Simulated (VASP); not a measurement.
# TiO2 in VASP: further runs, part 2 of 2

VASP 6.6.1.

## (5) Single point, PBE+U

This run uses another cell than the first one, of 12.41 Å³/atom.

File INCAR:

```
SYSTEM = TiO2
ALGO     = Normal         ! electronic algorithm
EDIFF    = 1E-7           ! SCF threshold, eV
ENCUT    = 520            ! plane-wave cutoff, eV
GGA      = PE             ! functional
ISIF     = 2              ! what is computed and relaxed
ISMEAR   = -1             ! smearing method
KPAR     = 2            
LASPH    = .True.         ! aspherical terms in the spheres
LCHARG   = .False.        ! write CHGCAR
LDAU     = .True.         ! DFT+U
LDAUJ    = 0 0          
LDAUL    = 2 -1           ! shell
LDAUPRINT= 1            
LDAUTYPE = 2            
LDAUU    = 6 0            ! U, eV
LMAXMIX  = 4              ! l up to which the mixer works
LREAL    = .False.        ! projectors in reciprocal space
LWAVE    = .False.        ! write WAVECAR
NBANDS   = 60             ! bands
NELM     = 150            ! most SCF steps
PREC     = Accurate       ! precision mode
SIGMA    = 0.05           ! smearing width, eV
```

File KPOINTS:

```
k-points
0
Gamma
  8 8 8
  0 0 0
```

File POSCAR:

```
TiO2
1.0
   -4.4018267162      4.4018267162      1.9215686809
    4.4018267162     -4.4018267162      1.9215686809
    4.4018267162      4.4018267162     -1.9215686809
Ti O
4 8
Direct
    0.2912436946      1.0000174305      0.2912611251
   -0.0000174305      0.2912436946      0.2912262640
    1.0000174305      0.7087563054      0.7087737360
    0.7087563054     -0.0000174305      0.7087388749
    0.5000000040      0.8498195207      0.3498195247
    0.1600423968      0.1600567756      0.3200991725
    0.1501804793      0.5000000040      0.6501804833
    0.1600567756      0.8399576032      1.0000143788
    0.8399432244      0.1600423968     -0.0000143788
    0.8498195207      0.4999999960      0.3498195167
    0.8399576032      0.8399432244      0.6799008275
    0.4999999960      0.1501804793      0.6501804753
```

Potentials or basis: VASP PAW PBE potentials, release 64 (Ti_sv, O).

The run is started by

```bash
$ cat potpaw_PBE.64/Ti_sv/POTCAR potpaw_PBE.64/O/POTCAR > POTCAR
$ mpirun -np 2 vasp_std > vasp.out
```

OUTCAR:

```text
SYSTEM = TiO2
   EDIFF = 1E-7
   ENCUT = 520
   GGA = PE
   ISIF = 2
   ISMEAR = -1
   LASPH = .True.
   LREAL = .False.
   NELM = 150
   PREC = Accurate

 ion  position               nearest neighbor table
   1  0.291  0.000  0.291-   6 1.82   8 1.82  10 1.99  10 1.99  12 2.26   5 2.26
   2  1.000  0.291  0.291-   9 1.82   6 1.82   5 1.99   5 1.99  10 2.26   7 2.26
   3  0.000  0.709  0.709-   8 1.82  11 1.82  12 1.99  12 1.99   7 2.26  10 2.26
   4  0.709  1.000  0.709-  11 1.82   9 1.82   7 1.99   7 1.99   5 2.26  12 2.26
   5  0.500  0.850  0.350-   2 1.99   2 1.99   4 2.26   1 2.26
   6  0.160  0.160  0.320-   1 1.82   2 1.82
   7  0.150  0.500  0.650-   4 1.99   4 1.99   3 2.26   2 2.26
   8  0.160  0.840  0.000-   3 1.82   1 1.82
   9  0.840  0.160  1.000-   2 1.82   4 1.82
  10  0.850  0.500  0.350-   1 1.99   1 1.99   2 2.26   3 2.26
  11  0.840  0.840  0.680-   4 1.82   3 1.82
  12  0.500  0.150  0.650-   3 1.99   3 1.99   1 2.26   4 2.26

  LATTYP: Found a body centered tetragonal cell.
 ALAT       =     8.8036534324
 C/A-ratio  =     0.4365389200

  Lattice vectors:

 A1 = (  -4.4018267162,   4.4018267162,   1.9215686809)
 A2 = (   4.4018267162,  -4.4018267162,   1.9215686809)
 A3 = (   4.4018267162,   4.4018267162,  -1.9215686809)

Analysis of symmetry for initial positions (statically):
=====================================================================
 Subroutine PRICEL returns:
 Original cell was already a primitive cell.

 Routine SETGRP: Setting up the symmetry group for a
 body centered tetragonal supercell.

 Subroutine GETGRP returns: Found  8 space group operations
 (whereof  8 operations were pure point group operations)
 out of a pool of 16 trial point group operations.

The static configuration has the point symmetry C_4h.

Analysis of symmetry for dynamics (positions and initial velocities):
=====================================================================
 Subroutine PRICEL returns:
 Original cell was already a primitive cell.

 Routine SETGRP: Setting up the symmetry group for a
 body centered tetragonal supercell.

 Subroutine GETGRP returns: Found  8 space group operations
 (whereof  8 operations were pure point group operations)
 out of a pool of 16 trial point group operations.

The dynamic configuration has the point symmetry C_4h.

 Subroutine INISYM returns: Found  8 space group operations
 (whereof  8 operations are pure point group operations),
[... 124 lines left out ...]
   POTIM  = 0.5000    time-step for ionic-motion
   TEBEG  =    0.0;   TEEND  =   0.0 temperature during run
   PSTRESS=    0.0 pullay stress
   NELECT =      96.0000    total number of electrons
   NUPDOWN=      -1.0000    fix difference up-down
   EMIN   =  10.00;   EMAX   =-10.00  energy-range for DOS
   EFERMI =   0.00;   METHOD = LEGACY
   ISMEAR =    -1;   SIGMA  =   0.05  broadening in eV -4-tet -1-fermi 0-gaus
   EFERMI_NEDOS =   21; number of points for ismear=-14 and -15
   IALGO  =     38    algorithm
   IMIX   =      4    mixing-type and parameters
     AMIX     =   0.40;   BMIX     =  1.00
     AMIX_MAG =   1.60;   BMIX_MAG =  1.00
  volume/ion in A,a.u.               =      12.41        83.75
  Fermi-wavevector in a.u.,A,eV,Ry     =   1.414180  2.672412 27.210355  1.999905
  Thomas-Fermi vector in A             =   2.535749
   LORBIT       =      0    0 simple, 1 ext, 2 COOP (PROOUT), +10 PAW based schemes
 LDA+U is selected, type is set to LDAUTYPE =  2
   angular momentum for each species LDAUL =     2   -1
   U (eV)           for each species LDAUU =   6.0  0.0
   J (eV)           for each species LDAUJ =   0.0  0.0
   GGA     = PE    functional components
   LHFCALC =     F    Hartree Fock is set to
   AEXX    =    0.0000 exact exchange contribution
   IVDW    =     0    specifies the selected vdW correction
   LEPSILON=     F    determine dielectric tensor
   LRPA    =     F    only Hartree local field effects (RPA)
 non-spin polarized calculation
  energy-cutoff  :      520.00
  volume of cell :      148.93
 maximum number of plane-waves:      4040
   NGX = 25   NGY = 25   NGZ = 25

atom =   1  type =  1  l = 2

 onsite density matrix

spin component  1
[... 116 lines left out ...]
  o =  0.0958  v = -0.0000 -0.0017 -0.0000 -1.0000 -0.0000  0.0000  0.0000  0.0000  0.0000  0.0000      0.0000  0.0000  0.0000  0.0000  0.0000  0.0000  0.0000  0.0000  0.0000  0.0000
  o =  0.0958  v =  0.0000  0.0000  0.0000  0.0000  0.0000 -0.0000 -0.0017 -0.0000 -1.0000 -0.0000      0.0000  0.0000  0.0000  0.0000  0.0000  0.0000  0.0000  0.0000  0.0000  0.0000
  o =  0.1038  v = -0.0000  1.0000  0.0000 -0.0017  0.0000  0.0000  0.0000  0.0000  0.0000  0.0000      0.0000  0.0000  0.0000  0.0000  0.0000  0.0000  0.0000  0.0000  0.0000  0.0000
  o =  0.1038  v =  0.0000  0.0000  0.0000  0.0000  0.0000 -0.0000  1.0000  0.0000 -0.0017  0.0000      0.0000  0.0000  0.0000  0.0000  0.0000  0.0000  0.0000  0.0000  0.0000  0.0000
  o =  0.1149  v =  0.0000  0.0000  0.0000  0.0000  0.0000  0.0001  0.0000 -0.1433 -0.0000 -0.9897      0.0000  0.0000  0.0000  0.0000  0.0000  0.0000  0.0000  0.0000  0.0000  0.0000
  o =  0.1149  v =  0.0001  0.0000 -0.1433 -0.0000 -0.9897  0.0000  0.0000  0.0000  0.0000  0.0000      0.0000  0.0000  0.0000  0.0000  0.0000  0.0000  0.0000  0.0000  0.0000  0.0000
  o =  0.2269  v =  0.0000  0.0000  0.0000  0.0000  0.0000  0.0002  0.0000 -0.9897  0.0000  0.1433      0.0000  0.0000  0.0000  0.0000  0.0000  0.0000  0.0000  0.0000  0.0000  0.0000
  o =  0.2269  v =  0.0002  0.0000 -0.9897  0.0000  0.1433  0.0000  0.0000  0.0000  0.0000  0.0000      0.0000  0.0000  0.0000  0.0000  0.0000  0.0000  0.0000  0.0000  0.0000  0.0000
  o =  0.2491  v =  0.0000  0.0000  0.0000  0.0000  0.0000 -1.0000 -0.0000 -0.0002  0.0000 -0.0000      0.0000  0.0000  0.0000  0.0000  0.0000  0.0000  0.0000  0.0000  0.0000  0.0000
  o =  0.2491  v = -1.0000 -0.0000 -0.0002  0.0000 -0.0000  0.0000  0.0000  0.0000  0.0000  0.0000      0.0000  0.0000  0.0000  0.0000  0.0000  0.0000  0.0000  0.0000  0.0000  0.0000

 number of electron      95.9999997 magnetization

 Free energy of the ion-electron system (eV)
  ---------------------------------------------------
  ext. energy  EPLUGINS =         0.00000000
  ---------------------------------------------------
  free energy    TOTEN  =       -90.89081828 eV

  energy without entropy =      -90.89081828  energy(sigma->0) =      -90.89081828

 E-fermi :   4.0838     XC(G=0): -10.2420

 val. band max:        3.0903071602   @ k =   0.5000   0.5000   0.5000
 cond. band min:       5.4621049536   @ k =   0.0000   0.0000   0.0000
 fundamental gap:      2.3717977934
 Fermi energy:         4.0838202268

 k-point     1 :       0.0000    0.0000    0.0000
  band No.  band energies     occupation
      1     -55.0069      2.00000
      2     -54.9927      2.00000
      3     -54.9927      2.00000
      4     -54.9806      2.00000
      5     -31.2870      2.00000
      6     -31.2758      2.00000
[... 1501 lines left out ...]
     59       7.8931      0.00000
     60       8.1336      0.00000

 [... further k-points ...]

------------------------ aborting loop because EDIFF is reached ----------------------------------------

  FORCE on cell =-STRESS in cart. coord.  units (eV):
  Direction    XX          YY          ZZ          XY          YZ          ZX
  --------------------------------------------------------------------------------------
  -------------------------------------------------------------------------------------
  Total        6.1227911      6.1227911      4.4938108     -0.0000000      0.0000000      0.0000000
  in kB       65.8685704     65.8685704     48.3441106     -0.0000001      0.0000000      0.0000000
  external PRESSURE =      60.0270838 kB  Pullay stress =       0.0000000 kB

 VOLUME and BASIS-vectors are now :
 -----------------------------------------------------------------------------
  energy-cutoff  :      520.00
  volume of cell :      148.93
      direct lattice vectors                 reciprocal lattice vectors
    -4.401826716  4.401826716  1.921568681     0.000000000  0.113589206  0.260204074
     4.401826716 -4.401826716  1.921568681     0.113589206  0.000000000  0.260204074
     4.401826716  4.401826716 -1.921568681     0.113589206  0.113589206  0.000000000

 POSITION                                       TOTAL-FORCE (eV/Angst)
 -----------------------------------------------------------------------------------
      0.00015      2.56401     -0.00000        -0.000267      0.932216      0.000000
     -1.83782      4.40167      1.92157         0.932216      0.000267      0.000000
      6.23964      0.00015     -0.00000        -0.932216     -0.000267     -0.000000
      4.40167      1.83782      1.92157         0.000267     -0.932216      0.000000
      3.07969      0.00000      1.92157        -0.008989     -0.000008      0.000000
      1.40908      1.40896     -0.00000         0.067450      0.067169     -0.000000
      4.40183      1.32214      0.00000        -0.000008      0.008989     -0.000000
      2.99287     -2.99274      1.92157        -0.067169      0.067450     -0.000000
      1.40896      7.39457      0.00000         0.067169     -0.067450      0.000000
     -0.00000      3.07969      1.92157         0.000008     -0.008989      0.000000
      2.99274      2.99287      1.92157        -0.067450     -0.067169     -0.000000
      1.32214      4.40183      0.00000         0.008989      0.000008      0.000000
 -----------------------------------------------------------------------------------
    total drift:                               -0.000000     -0.000000      0.000000

  FREE ENERGIE OF THE ION-ELECTRON SYSTEM (eV)
  ---------------------------------------------------
  free  energy   TOTEN  =       -90.8908182829 eV

  energy  without entropy=      -90.8908182828  energy(sigma->0) =      -90.89081828
```

Wall time 9.7 min (2 MPI ranks of Intel Xeon 6975P-C (Granite Rapids), shared host); peak memory 0.64 GiB.

Results:

```
Free energy            : -90.8908 eV
Pressure               : 6.0 GPa
Largest force          : 0.932 eV/Å
Band gap on the k mesh : 2.37 eV (least direct gap 3.03 eV)
```

Forces in eV/Å, atoms in the order of the input:
```
Ti   0.000  0.932  0.000
Ti   0.932  0.000  0.000
Ti  -0.932  0.000  0.000
Ti   0.000 -0.932  0.000
O   -0.009  0.000  0.000
O    0.067  0.067  0.000
O    0.000  0.009  0.000
O   -0.067  0.067  0.000
O    0.067 -0.067  0.000
O    0.000 -0.009  0.000
O   -0.067 -0.067  0.000
O    0.009  0.000  0.000
```

Eigenvalues of the final occupation matrices:
```csv
site,spin,trace,eigenvalues
site 1 d,1,0.79,0.10 0.10 0.11 0.23 0.25
site 1 d,2,0.79,0.10 0.10 0.11 0.23 0.25
site 2 d,1,0.79,0.10 0.10 0.11 0.23 0.25
site 2 d,2,0.79,0.10 0.10 0.11 0.23 0.25
site 3 d,1,0.79,0.10 0.10 0.11 0.23 0.25
site 3 d,2,0.79,0.10 0.10 0.11 0.23 0.25
site 4 d,1,0.79,0.10 0.10 0.11 0.23 0.25
site 4 d,2,0.79,0.10 0.10 0.11 0.23 0.25
```

Caveat: the cell stands under pressure. A k mesh can miss the band edges.

## (6) Summary

```csv
level,potentials or basis,U,cell,k mesh,gap on the mesh (eV),pressure (GPa),largest force (eV/Å)
PBE,"VASP PAW PBE potentials, release 64 (Ti_sv, O)",-,"a = 6.447 Å, angles 95.1, 95.1, 145.2°, 12 atoms, atomic positions A",6 × 6 × 6,1.62,0.1,0.31
LDA,"VASP PAW LDA potentials, release 64 (Ti_sv, O)",-,"a = 6.344 Å, angles 95.0, 95.0, 145.7°, 12 atoms, atomic positions B",8 × 8 × 8,1.49,1.3,0.15
LDA+U,"VASP PAW LDA potentials, release 64 (Ti_sv, O)",Ti d U = 3.0 eV,"a = 6.436 Å, angles 94.9, 94.9, 145.9°, 12 atoms, atomic positions A",8 × 8 × 8,1.85,-1.2,0.35
PBE+U,"VASP PAW PBE potentials, release 64 (Ti_sv, O)",Ti d U = 6.0 eV,"a = 6.515 Å, angles 95.0, 95.0, 145.7°, 12 atoms, atomic positions C",8 × 8 × 8,2.37,6.0,0.93
```

Alike in all rows: task single point; no spin polarisation; cutoff (eV) 520; smearing fermi-dirac 0.05 eV.

Caveats: the stress differs along the axes, from -4 to 2 GPa (at least some runs); the cell stands under pressure (at least some runs).

Total energies depend on the potentials used, so only differences within one code and one set of settings carry meaning.
